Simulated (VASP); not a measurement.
# Sr2BP2 (Ibam) in VASP: further runs

Sr2BP2 is run at these levels: PBEsol; tasks: single point.

All numbers are computed with VASP 6.6.1; they aren't measurements. Logs are shortened: lines on timing, memory, paths and dates and some standing lists are left out, and cuts for length are marked.

## (1) The cell of the first run

It takes space group Ibam (No. 72, orthorhombic). The conventional cell has a = 6.791 Å, b = 12.857 Å, c = 5.639 Å, α = 90.00°, β = 90.00°, γ = 90.00°. Within 4.5 Å of Sr (site symmetry m) lie 6 P at 3.19 to 3.56 Å and 2 B at 3.30 Å and 7 Sr at 3.59 to 4.43 Å. B (site symmetry 222) has 4 P at 2.08 Å within 2.7 Å. P (site symmetry m) has 2 B at 2.08 Å within 2.7 Å.

## (2) Single point, PBEsol

Contents of INCAR:

```
SYSTEM = Sr2BP2
PREC = Accurate
ENCUT = 520
EDIFF = 1E-6
ISMEAR = -1
SIGMA = 0.1
LREAL = .FALSE.
LASPH = .TRUE.
NELM = 80
ALGO = Normal
ISIF = 2
LWAVE = .FALSE.
LCHARG = .FALSE.
GGA = PS
NBANDS = 44
```

Contents of KPOINTS:

```
regular mesh
0
G
  4 4 4
  0 0 0
```

Contents of POSCAR:

```
Sr2BP2
1.0
    0.0000000000      0.0000000000      5.6389080000
    6.4284100000     -3.3955400000      2.8194540000
    6.4284100000      3.3955400000     -2.8194540000
Sr B P
4 2 4
Direct
    0.3364000000      0.0147000000      0.6875000000
    0.6636000000      0.9853000000      0.3125000000
    0.1636000000      0.6875000000      0.0147000000
    0.8364000000      0.3125000000      0.9853000000
    0.2500000000      0.5000000000      0.5000000000
    0.7500000000      0.5000000000      0.5000000000
    0.3480000000      0.7393000000      0.4353000000
    0.6520000000      0.2607000000      0.5647000000
    0.1520000000      0.4353000000      0.7393000000
    0.8480000000      0.5647000000      0.2607000000
```

Potentials or basis: VASP PAW PBE potentials, release 64 (Sr_sv, B, P).

Run with:

```bash
> cat potpaw_PBE.64/Sr_sv/POTCAR potpaw_PBE.64/B/POTCAR potpaw_PBE.64/P/POTCAR > POTCAR
> mpirun -np 1 vasp_std > vasp.out
```

OUTCAR:

```text
SYSTEM = Sr2BP2
   PREC = Accurate
   ENCUT = 520
   EDIFF = 1E-6
   ISMEAR = -1
   LREAL = .FALSE.
   LASPH = .TRUE.
   NELM = 80
   ISIF = 2
   GGA = PS

 ion  position               nearest neighbor table
   1  0.336  0.015  0.688-   8 3.19   8 3.19   9 3.28   6 3.30   5 3.30   7 3.39  10 3.41  10 3.56
                             3 3.59   3 3.59   2 4.01   2 4.01   4 4.28   4 4.28   2 4.43   4 4.75
   2  0.664  0.985  0.312-   7 3.19   7 3.19  10 3.28   5 3.30   6 3.30   8 3.39   9 3.41   9 3.56
                             4 3.59   4 3.59   1 4.01   1 4.01   3 4.28   3 4.28   1 4.43   3 4.75
   3  0.164  0.688  0.015-  10 3.19  10 3.19   7 3.28   6 3.30   5 3.30   9 3.39   8 3.41   8 3.56
                             1 3.59   1 3.59   4 4.01   4 4.01   2 4.28   2 4.28   4 4.43   2 4.75
   4  0.836  0.312  0.985-   9 3.19   9 3.19   8 3.28   5 3.30   6 3.30  10 3.39   7 3.41   7 3.56
                             2 3.59   2 3.59   3 4.01   3 4.01   1 4.28   1 4.28   3 4.43   1 4.75
   5  0.250  0.500  0.500-  10 2.08   8 2.08   9 2.08   7 2.08   4 3.30   2 3.30   3 3.30   1 3.30

   6  0.750  0.500  0.500-   9 2.08   8 2.08   7 2.08  10 2.08   1 3.30   3 3.30   4 3.30   2 3.30

   7  0.348  0.739  0.435-   5 2.08   6 2.08   2 3.19   2 3.19   3 3.28   1 3.39   4 3.41   4 3.56

   8  0.652  0.261  0.565-   5 2.08   6 2.08   1 3.19   1 3.19   4 3.28   2 3.39   3 3.41   3 3.56

   9  0.152  0.435  0.739-   6 2.08   5 2.08   4 3.19   4 3.19   1 3.28   3 3.39   2 3.41   2 3.56

  10  0.848  0.565  0.261-   5 2.08   6 2.08   3 3.19   3 3.19   2 3.28   4 3.39   1 3.41   1 3.56

  LATTYP: Found a body centered orthorhombic cell.
 ALAT       =     5.6389080000
 B/A-ratio  =     1.2043253765
 C/A-ratio  =     2.2800194648

  Lattice vectors:

 A1 = (  -6.4284100000,  -3.3955400000,   2.8194540000)
 A2 = (  -6.4284100000,   3.3955400000,  -2.8194540000)
 A3 = (   6.4284100000,  -3.3955400000,  -2.8194540000)

Analysis of symmetry for initial positions (statically):
=====================================================================
 Subroutine PRICEL returns:
 Original cell was already a primitive cell.

 Routine SETGRP: Setting up the symmetry group for a
 body centered orthorhombic supercell.

 Subroutine GETGRP returns: Found  8 space group operations
 (whereof  4 operations were pure point group operations)
 out of a pool of  8 trial point group operations.

The static configuration has the point symmetry C_2h.
 The point group associated with its full space group is D_2h.

Analysis of symmetry for dynamics (positions and initial velocities):
=====================================================================
 Subroutine PRICEL returns:
 Original cell was already a primitive cell.

 Routine SETGRP: Setting up the symmetry group for a
 body centered orthorhombic supercell.

 Subroutine GETGRP returns: Found  8 space group operations
 (whereof  4 operations were pure point group operations)
 out of a pool of  8 trial point group operations.

The dynamic configuration has the point symmetry C_2h.
 The point group associated with its full space group is D_2h.

 Subroutine INISYM returns: Found  8 space group operations
 (whereof  4 operations are pure point group operations),
 and found     1 'primitive' translations

----------------------------------------------------------------------------------------

                                     Primitive cell

  volume of cell :     246.1713

  direct lattice vectors                    reciprocal lattice vectors
     0.000000000  0.000000000  5.638908000     0.000000000  0.147251983  0.177339300
     6.428410000 -3.395540000  2.819454000     0.077779731 -0.147251983  0.000000000
     6.428410000  3.395540000 -2.819454000     0.077779731  0.147251983  0.000000000

  length of vectors
     5.638908000  7.797657846  7.797657846     0.230504608  0.166531778  0.166531778

  position of ions in fractional coordinates (direct lattice)
     0.336400000  0.014700000  0.687500000
     0.663600000  0.985300000  0.312500000
     0.163600000  0.687500000  0.014700000
     0.836400000  0.312500000  0.985300000
     0.250000000  0.500000000  0.500000000
     0.750000000  0.500000000  0.500000000
     0.348000000  0.739300000  0.435300000
     0.652000000  0.260700000  0.564700000
     0.152000000  0.435300000  0.739300000
     0.848000000  0.564700000  0.260700000

  ion indices of the primitive-cell ions
   primitive index   ion index
                 1           1
                 2           2
                 3           3
                 4           4
                 5           5
                 6           6
                 7           7
                 8           8
                 9           9
                10          10

----------------------------------------------------------------------------------------

 KPOINTS: regular mesh

Automatic generation of k-mesh.
 Grid dimensions read from file:
 generate k-points for:    4    4    4

 Generating k-lattice:

  Cartesian coordinates                     Fractional coordinates (reciprocal lattice)
     0.000000000  0.036812996  0.044334825     0.250000000 -0.000000000  0.000000000
     0.019444933 -0.036812996  0.000000000     0.000000000  0.250000000  0.000000000
     0.019444933  0.036812996  0.000000000     0.000000000  0.000000000  0.250000000

  Length of vectors
     0.057626152  0.041632945  0.041632945

  Shift w.r.t. Gamma in fractional coordinates (k-lattice)
     0.000000000  0.000000000  0.000000000

 Subroutine IBZKPT returns following result:
 ===========================================

 Found     18 irreducible k-points:

 Following reciprocal coordinates:
            Coordinates               Weight
  0.000000  0.000000  0.000000      1.000000
  0.250000  0.000000  0.000000      4.000000
  0.500000  0.000000  0.000000      2.000000
  0.000000  0.250000  0.000000      4.000000
  0.250000  0.250000  0.000000      4.000000
  0.500000  0.250000  0.000000      8.000000
[... 10 lines left out ...]
  0.500000 -0.250000  0.250000      2.000000
  0.000000  0.500000  0.500000      1.000000
   k-points           NKPTS =     18   k-points in BZ     NKDIM =     18   number of bands    NBANDS=     44
   number of dos      NEDOS =    301   number of ions     NIONS =     10
   total plane-waves  NPLWV = 151200
   dimension x,y,z NGX =    42 NGY =   60 NGZ =   60
   dimension x,y,z NGXF=    84 NGYF=  120 NGZF=  120
   ions per type =               4   2   4
   NGX,Y,Z   is equivalent  to a cutoff of  12.38, 12.79, 12.79 a.u.
   NGXF,Y,Z  is equivalent  to a cutoff of  24.76, 25.58, 25.58 a.u.
 SYSTEM =  Sr2BP2
   PREC   = accura    normal or accurate (medium, high low for compatibility)
   ISTART =      0    job   : 0-new  1-cont  2-samecut
   ICHARG =      2    charge: 1-file 2-atom 10-const
   ISPIN  =      1    spin polarized calculation?
   LNONCOLLINEAR =      F non collinear calculations
   LSORBIT =      F    spin-orbit coupling
   LASPH  =      T    aspherical Exc in radial PAW
   ENCUT  =  520.0 eV  38.22 Ry    6.18 a.u.  10.48 14.50 14.50*2*pi/ulx,y,z
   NELM   =     80;   NELMIN=  2; NELMDL= -5     # of ELM steps
   EDIFF  = 0.1E-05   stopping-criterion for ELM
   LREAL  =      F    real-space projection
   EDIFFG = 0.1E-04   stopping-criterion for IOM
   NSW    =      0    number of steps for IOM
   IBRION =     -1    ionic relax: 0-MD 1-quasi-New 2-CG
   NFREE  =      0    steps in history (QN), initial steepest desc. (CG)
   ISIF   =      2    stress and relaxation
   ISYM   =      2    0-nonsym 1-usesym 2-fastsym
   POTIM  = 0.5000    time-step for ionic-motion
   TEBEG  =    0.0;   TEEND  =   0.0 temperature during run
   PSTRESS=    0.0 pullay stress
   NELECT =      66.0000    total number of electrons
   NUPDOWN=      -1.0000    fix difference up-down
   EMIN   =  10.00;   EMAX   =-10.00  energy-range for DOS
   EFERMI =   0.00;   METHOD = LEGACY
   ISMEAR =    -1;   SIGMA  =   0.10  broadening in eV -4-tet -1-fermi 0-gaus
   EFERMI_NEDOS =   21; number of points for ismear=-14 and -15
   IALGO  =     38    algorithm
   IMIX   =      4    mixing-type and parameters
     AMIX     =   0.40;   BMIX     =  1.00
     AMIX_MAG =   1.60;   BMIX_MAG =  1.00
  volume/ion in A,a.u.               =      24.62       166.12
  Fermi-wavevector in a.u.,A,eV,Ry     =   1.055627  1.994845 15.161619  1.114348
  Thomas-Fermi vector in A             =   2.190832
   LORBIT       =      0    0 simple, 1 ext, 2 COOP (PROOUT), +10 PAW based schemes
   GGA     = PS    functional components
   LHFCALC =     F    Hartree Fock is set to
   AEXX    =    0.0000 exact exchange contribution
   IVDW    =     0    specifies the selected vdW correction
   LEPSILON=     F    determine dielectric tensor
   LRPA    =     F    only Hartree local field effects (RPA)
 non-spin polarized calculation
  energy-cutoff  :      520.00
  volume of cell :      246.17
 maximum number of plane-waves:      6658
 NGX is ok and might be reduce to    42

 number of electron      66.0000002 magnetization

 Free energy of the ion-electron system (eV)
  ---------------------------------------------------
  ext. energy  EPLUGINS =         0.00000000
  ---------------------------------------------------
  free energy    TOTEN  =       -49.04732000 eV

  energy without entropy =      -48.85409599  energy(sigma->0) =      -48.95070799

 E-fermi :   4.3282     XC(G=0):  -9.2004

 val. band max:        4.3249423080   @ k =   0.2500   0.5000   0.2500
 cond. band min:       4.3489700211   @ k =   0.0000   0.5000   0.5000
 fundamental gap:      0.0240277131
 Fermi energy:         4.3282248707

 k-point     1 :       0.0000    0.0000    0.0000
  band No.  band energies     occupation
      1     -32.0305      2.00000
      2     -32.0113      2.00000
      3     -31.9798      2.00000
      4     -31.9729      2.00000
      5     -14.3161      2.00000
      6     -14.2350      2.00000
[... 36 lines left out ...]
     43       6.5427      0.00000
     44       7.0935      0.00000
[... 758 lines left out ...]
      4     -31.9732      2.00000
      5     -14.3341      2.00000
      6     -14.2167      2.00000
[... 36 lines left out ...]
     43       6.9982      0.00000
     44       7.1900      0.00000

------------------------ aborting loop because EDIFF is reached ----------------------------------------

  FORCE on cell =-STRESS in cart. coord.  units (eV):
  Direction    XX          YY          ZZ          XY          YZ          ZX
  --------------------------------------------------------------------------------------
  -------------------------------------------------------------------------------------
  Total      -12.9192906    -12.0437451      0.9169194      0.0000000      0.0000000      0.0000000
  in kB      -84.0837024    -78.3853162      5.9676635      0.0000000      0.0000000      0.0000000
  external PRESSURE =     -52.1671184 kB  Pullay stress =       0.0000000 kB

 VOLUME and BASIS-vectors are now :
 -----------------------------------------------------------------------------
  energy-cutoff  :      520.00
  volume of cell :      246.17
      direct lattice vectors                 reciprocal lattice vectors
     0.000000000  0.000000000  5.638908000     0.000000000  0.147251983  0.177339300
     6.428410000 -3.395540000  2.819454000     0.077779731 -0.147251983  0.000000000
     6.428410000  3.395540000 -2.819454000     0.077779731  0.147251983  0.000000000

 POSITION                                       TOTAL-FORCE (eV/Angst)
 -----------------------------------------------------------------------------------
      4.51403      2.28452     -0.00000         0.720780     -0.982530      0.000000
      8.34279     -2.28452      5.63891        -0.720780      0.982530     -0.000000
      4.51403     -2.28452      2.81945         0.720780      0.982530     -0.000000
      8.34279      2.28452      2.81945        -0.720780     -0.982530      0.000000
      6.42841      0.00000      1.40973        -0.000000      0.000000      0.000000
      6.42841      0.00000      4.22918        -0.000000      0.000000      0.000000
      7.55081     -1.03224      2.81945         0.016581      0.098767     -0.000000
      5.30601      1.03224      2.81945        -0.016581     -0.098767     -0.000000
      7.55081      1.03224     -0.00000         0.016581     -0.098767      0.000000
      5.30601     -1.03224      5.63891        -0.016581      0.098767     -0.000000
 -----------------------------------------------------------------------------------
    total drift:                                0.000000     -0.000000      0.000000

  FREE ENERGIE OF THE ION-ELECTRON SYSTEM (eV)
  ---------------------------------------------------
  free  energy   TOTEN  =       -49.0473199983 eV

  energy  without entropy=      -48.8540959887  energy(sigma->0) =      -48.95070799
```

Run time: 2 min. Hardware: 1 thread of Intel Xeon 6975P-C (Granite Rapids), shared host; peak memory 0.48 GiB.

What came out:

- Free energy: -49.0473 eV
- Pressure: -5.2 GPa
- Largest force: 1.219 eV/Å
- Band gap on the k mesh: zero (bands 33 and 34 overlap by 0.60 eV)

Forces in eV/Å, atoms in the order of the input:
```
Sr   0.721 -0.983  0.000
Sr  -0.721  0.983  0.000
Sr   0.721  0.983  0.000
Sr  -0.721 -0.983  0.000
B    0.000  0.000  0.000
B    0.000  0.000  0.000
P    0.017  0.099  0.000
P   -0.017 -0.099  0.000
P    0.017 -0.099  0.000
P   -0.017  0.099  0.000
```

Caveat: the stress differs along the axes, from -8 to 1 GPa; the PAW data sets were made with another functional, which shifts forces and pressure a little.

## (3) Single point, PBEsol

Contents of INCAR:

```
SYSTEM = Sr2BP2
ALGO = Normal ; EDIFF = 1E-6
ENCUT = 520 ; GGA = PS
ISIF = 2 ; ISMEAR = -4
ISYM = 0 ; LASPH = .True.
LCHARG = .False. ; LREAL = .False.
LWAVE = .False. ; NBANDS = 44
NELM = 60 ; PREC = Accurate
SIGMA = 0.1
```

Contents of KPOINTS:

```
Automatic mesh
0
Gamma
  4 4 4
  0.5 0.5 0.5
```

POSCAR is that of step 2.

Potentials or basis: VASP PAW PBE potentials, release 64 (Sr_sv, B, P).

Run with:

```bash
> cat potpaw_PBE.64/Sr_sv/POTCAR potpaw_PBE.64/B/POTCAR potpaw_PBE.64/P/POTCAR > POTCAR
> mpirun -np 1 vasp_std > vasp.out
```

Wall time 9.1 min (1 thread of Intel Xeon 6975P-C (Granite Rapids), shared host); peak memory 0.75 GiB.

The run converged. Its results:

```yaml
Free_energy: -48.8994 eV
Pressure: -5.3 GPa
Largest_force: 1.240 eV/Å
Band_gap_on_the_k_mesh: zero (bands 33 and 34 overlap by 0.37 eV)
```

Forces in eV/Å, atoms in the order of the input:
```
Sr   0.726 -1.006 -0.001
Sr  -0.726  1.006  0.001
Sr   0.725  1.006  0.001
Sr  -0.725 -1.006 -0.001
B   -0.002 -0.002  0.000
B    0.002  0.002  0.000
P   -0.015  0.124 -0.003
P    0.015 -0.124  0.003
P   -0.013 -0.122  0.004
P    0.013  0.122 -0.004
```

Stress tensor (GPa, compression positive):
```
-8.46  0.00  0.00
 0.00 -7.81  0.00
 0.00  0.00  0.47
```

Levels at points of the mesh, in eV from the Fermi level:
| k point | band 29 | band 30 | band 31 | band 32 | band 33 | band 34 | band 35 | band 36 | band 37 | band 38 |
| --- | --- | --- | --- | --- | --- | --- | --- | --- | --- | --- |
| (0.12, 0.12, 0.12) | -2.08 | -1.74 | -1.45 | -1.30 | -0.06 | 0.47 | 0.56 | 0.76 | 0.88 | 1.27 |

Caveat: the stress differs along the axes, from -8 to 0 GPa; the PAW data sets were made with another functional, which shifts forces and pressure a little; tetrahedron occupations give inexact forces and stress in metals.

(Part 1 of 2 ends here.)

The gap in the log of VASP goes by the Fermi energy; the results here count the filled bands.